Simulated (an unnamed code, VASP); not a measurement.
# Two plane-wave programs on Te2Mo

POSCAR

```
Te2Mo
1.0
    3.4901339362      0.0000000000      0.0000000000
   -1.7450669681      3.0842292361      0.0000000000
    0.0000000000      0.0000000000     31.5341825584
Mo Te
1 2
Direct
    0.3342930556      0.6685861113      0.2854045759
    0.6661868055      0.3323736110      0.3425465828
    0.6661868055      0.3323736110      0.2282625690
```

INCAR.step1

```
SYSTEM = Te2Mo
PREC = Accurate
ENCUT = 520
ISMEAR = 0
SIGMA = 0.01
LREAL = .False.
LASPH = .True.
NELM = 100
LDIPOL = .True.
IDIPOL = 3
DIPOL = 0.5 0.5 0.285
NBANDS = 20
GGA = PE
ALGO = Normal
EDIFF = 1E-4
LWAVE = .True.
LCHARG = .False.
```

INCAR.step2

```
SYSTEM = Te2Mo
PREC = Accurate
ENCUT = 520
EDIFF = 1E-7
ISMEAR = 0
SIGMA = 0.01
LREAL = .False.
LASPH = .True.
NELM = 100
ALGO = Normal
ISIF = 2
LWAVE = .False.
LCHARG = .True.
LDIPOL = .True.
IDIPOL = 3
DIPOL = 0.5 0.5 0.285
METAGGA = R2SCAN
LMIXTAU = .True.
LELF = .True.
LVHAR = .True.
LVACPOTAV = .True.
NBANDS = 20
ISTART = 1
```

KPOINTS

```
regular mesh
0
Gamma
  12 12 1
  0 0 0
```

Input for the unnamed code:

```yaml
crystal:
  lattice:
    - [3.4901339362, 0.0, 0.0]
    - [-1.7450669681, 3.0842292361, 0.0]
    - [0.0, 0.0, 31.5341825584]
  atoms:
    - { symbol: Mo, position: [0.3342930556, 0.6685861113, 0.2854045759] }
    - { symbol: Te, position: [0.6661868055, 0.332373611, 0.3425465828] }
    - { symbol: Te, position: [0.6661868055, 0.332373611, 0.228262569] }
  periodic: [true, true, false]
kpoints:
  mp_grid: { grid: [12, 12, 1] }
  band_path:
    path:
      - [0.0, 0.0, 0.0]
      - [0.5, 0.0, 0.0]
      - [0.3333333333, 0.3333333333, 0.0]
      - [0.328125, 0.335938, 0.0]
      - [0.325521, 0.335937, 0.0]
    npoints: 1
hamiltonian:
  xc: r2scan
scf:
  occupations: { method: fixed }
  n_extra_bands: 4
output:
  forces: true
  stress: true
  eigenvalues: true
```

Change from the starting cell: uniaxial_x strain -2.0%.

Alike in both runs: task single point; functional r2SCAN; k mesh 12 × 12 × 1; no spin polarisation.

```csv
,VASP,unnamed code
version,VASP 6.6.1,unnamed code
potentials or method,"VASP PAW PBE potentials, release 64 (Mo_sv, Te)","plane waves, PAW"
plane-wave cutoff (eV),520,500
occupations,"gaussian, width 0.01 eV",fixed
valence electrons in the cell,26,46
```

```tsv
	VASP	unnamed code	unnamed code less VASP
gap on the k mesh at the Fermi level (eV)	1.21	1.21	-0.002
rms of the force components (eV/Å)	0.012	0.000	-0.0119
```

VASP's potentials were made for PBE, not for r2SCAN. Atom by atom the forces differ by 0.012 eV/Å (rms over components). VASP's potentials hold 26 valence electrons a cell and the unnamed code's 46, so a difference there can come from the potentials and not from the codes.

Spin-orbit coupling is off throughout.

Cost of the runs:

|  | unnamed code | VASP |
| --- | --- | --- |
| wall time | 33 s | not given |
| run on | 2 threads | 1 core |
| processor | AMD EPYC 7R13 (Zen 3) | Intel Xeon 6975P-C (Granite Rapids) |
| launch command | `dft run input.yaml --threads 2 --pin off --max-ram 18432MiB --backend cpu --events-out ev --progress --plain --runs-dir out` | `mpirun -np 1 vasp_std > vasp.out` |

Each run was timed once on a shared host, so it is rough. A time includes anything else that the run computed. The unnamed code was a development build.
